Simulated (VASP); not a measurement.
Set up this calculation in VASP 6.6.1, as the native input.

```
Task                   : single point
Functional             : PBE
Potentials or basis    : VASP PAW PBE potentials, release 64 (V_sv, Mo_sv, S)
Cutoff                 : 520 eV
k mesh                 : 12 × 12 × 4
Occupations            : gaussian, width 0.1 eV
Spin                   : no spin polarisation
Dipole correction      : no
Further INCAR settings : ALGO = Normal; EDIFF = 1e-06; NBANDS = 34
```

The structure of VMoS4 lies in POSCAR:

```
VMoS4
1.0
    3.1881557966      0.0000000000      0.0000000000
   -1.5940778983      2.7610239111      0.0000000000
    0.0000000000      0.0000000000     13.5803034682
V Mo S
1 1 4
Direct
    0.0000000000      0.0000000000      0.5000000000
    0.0000000000      0.0000000000      0.0000000000
    0.6666666667      0.3333333333      0.3921280907
    0.6666666667      0.3333333333      0.8832414141
    0.3333333333      0.6666666667      0.1167585859
    0.3333333333      0.6666666667      0.6078719093
```

These files were run (other wordings do the same):

INCAR

```
ALGO = Normal
EDIFF = 1E-6
ENCUT = 520
GGA = PE
ISIF = 2
ISMEAR = 0
LASPH = T
LCHARG = F
LREAL = F
LWAVE = F
NBANDS = 34
NELM = 100
PREC = Accurate
SIGMA = 0.1
```

KPOINTS

```
k-points
0
Gamma
  12 12 4
```

Potentials or basis: VASP PAW PBE potentials, release 64 (V_sv, Mo_sv, S).

The run is started by

```sh
$ cat potpaw_PBE.64/V_sv/POTCAR potpaw_PBE.64/Mo_sv/POTCAR potpaw_PBE.64/S/POTCAR > POTCAR
$ mpirun -np 1 vasp_std > vasp.out
```

It gave:

The pressure is -0.1 GPa. The largest force is 0.007 eV/Å and the band gap on the k mesh is zero (an odd number of electrons rules out a gap without spin polarisation).

Caveat: this functional lacks dispersion, which binds the layers, so the pressure and a relaxed spacing across them are unreliable; the run has no spin polarisation.

Wall time 2.1 min on 1 thread of Intel(R) Xeon(R) 6975P-C (Granite Rapids), with other jobs on the host, peak memory 0.41 GiB.
